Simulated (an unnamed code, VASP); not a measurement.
# TaO2: VASP beside the unnamed code

```
Ta O
1.0
     3.02500    0.00000    0.00000
    -1.51250    2.61973    0.00000
     0.00000    0.00000   32.00000
Ta O
1 2
Cartesian
  0.0000 0.0000 16.0000
  0.0000 1.7465 17.1520
  0.0000 1.7465 14.8480
```

Alike in both runs: task single point; functional PBE; dispersion D3(BJ); k mesh 18 × 18 × 1; occupations gaussian, width 0.1 eV; no spin polarisation.

|  | VASP | unnamed code |
| --- | --- | --- |
| version | VASP 6.6.1 | unnamed code |
| potentials or method | VASP PAW PBE potentials, release 64 (Ta_pv, O), cutoff 520 eV | scalar-relativistic, plane waves, PAW |
| valence electrons in the cell | 23 | 25 |

|  | VASP | unnamed code | unnamed code less VASP |
| --- | --- | --- | --- |
| gap on the k mesh at the Fermi level (eV) | none | none | - |
| rms of the force components (eV/Å) | 0.277 | 0.237 | -0.0396 |

Atom by atom the forces differ by 0.040 eV/Å (rms over components). A gap of «none» marks a metal or a gap that the smearing closes. VASP's potentials hold 23 valence electrons a cell and the unnamed code's 25, so a difference there can come from the potentials and not from the codes.

Spin-orbit coupling is off throughout.

Time and hardware:

- unnamed code: 14 s of wall time on 1 thread of an Arm Neoverse V2, started by `dft run input.yaml --threads 1 --pin off --max-ram 3072MiB --backend cpu --events-out ev --progress --plain --runs-dir out`.

Each time is that of a single run on a host shared with other jobs, which can slow it. A time includes anything else that the run computed. The unnamed code was a development build. These times show the scale of the cost.
